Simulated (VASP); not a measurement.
A run of VASP 6.6.1 is set up as follows.

The input INCAR:

```
SYSTEM = NiF4
PREC = Accurate ; ENCUT = 600
EDIFF = 1E-6 ; ISMEAR = 0
SIGMA = 0.15 ; LREAL = .FALSE.
LASPH = .TRUE. ; NELM = 200
ALGO = Normal ; ISIF = 2
LWAVE = .FALSE. ; LCHARG = .TRUE.
ISPIN = 2 ; MAGMOM = 2 0 0 0 0
LORBIT = 11 ; LMAXMIX = 4
GGA = PE ; LELF = .TRUE.
LVHAR = .TRUE. ; NBANDS = 31
GGA_COMPAT = .FALSE.
```

File KPOINTS:

```
Automatic mesh
0
G
  3 3 3
  0 0 0
```

The input POSCAR:

```
NiF4
1.0
   -2.7504220535      2.7504220535      2.7504220535
    2.7504220535     -2.7504220535      2.7504220535
    2.7504220535      2.7504220535     -2.7504220535
Ni F
1 4
Direct
    0.0000000000      0.0000000000      0.0000000000
    0.3688290332      0.3688290332      0.3688290332
    0.6311709668      0.0000000000      0.0000000000
    0.0000000000      0.0000000000      0.6311709668
    0.0000000000      0.6311709668      0.0000000000
```

Potentials or basis: VASP PAW PBE potentials, release 64 (Ni, F).

The run is started by

```bash
$ cat potpaw_PBE.64/Ni/POTCAR potpaw_PBE.64/F/POTCAR > POTCAR
$ mpirun -np 1 vasp_std > vasp.out
```

Q: Estimate the site moments.

A: Ni +2.15; F +0.41 μB.

Q: Predict the band gap on the k mesh.

A: Zero (filled and empty bands overlap).

Q: Predict the pressure.

A: 0.9 GPa.

Q: Estimate the largest force.

A: 0.082 eV/Å.

Forces in eV/Å, atoms in the order of the input:
```
Ni   0.000  0.000  0.000
F    0.047  0.047  0.047
F    0.047 -0.047 -0.047
F   -0.047 -0.047  0.047
F   -0.047  0.047 -0.047
```

Caveat: the k points lie up to 0.54 Å⁻¹ apart; a cell with one magnetic atom can't hold antiferromagnetic order, which such compounds often take; semilocal functionals often make such compounds metallic where correlation or magnetic order opens a gap, which also shifts bond lengths. With open d or f shells a metallic result of PBE can be an artefact of self-interaction; +U or a hybrid may open a gap.

The PBE single point behind this (5 atoms in its input) needed 44 s on one MPI rank of Intel Xeon 8481C. The host was shared with other jobs, which can slow a run.
